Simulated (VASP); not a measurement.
A run of VASP 6.6.1:

File INCAR:

```
SYSTEM = NbC
ALGO = Normal
EDIFF = 1E-6
ENCUT = 600
GGA = RP
GGA_COMPAT = .False.
ISIF = 2
ISMEAR = -1
LASPH = .True.
LCHARG = .False.
LREAL = .False.
LWAVE = .False.
NBANDS = 16
NELM = 120
PREC = Accurate
SIGMA = 0.05
```

File KPOINTS:

```
k-points
0
Gamma
  10 10 10
  0 0 0
```

Contents of POSCAR:

```
NbC
1.0
    0.0000000000      2.2345500000      2.2345500000
    2.2345500000      0.0000000000      2.2345500000
    2.2345500000      2.2345500000      0.0000000000
Nb C
1 1
Direct
    0.0000000000      0.0000000000      0.0000000000
    0.5000000000      0.5000000000      0.5000000000
```

Potentials or basis: VASP PAW PBE potentials, release 64 (Nb_sv, C).

Run with:

```bash
$ cat potpaw_PBE.64/Nb_sv/POTCAR potpaw_PBE.64/C/POTCAR > POTCAR
$ mpirun -np 1 vasp_std > vasp.out
```

Hardware: 1 thread of Intel(R) Xeon(R) 6975P-C (Granite Rapids), with other jobs on the host.

Problem. Estimate the wall time of this run.

Solution. Wall time 11 s on 1 thread of Intel(R) Xeon(R) 6975P-C (Granite Rapids), with other jobs on the host, peak memory 0.17 GiB. Counts: scf iterations 12, k points 47.
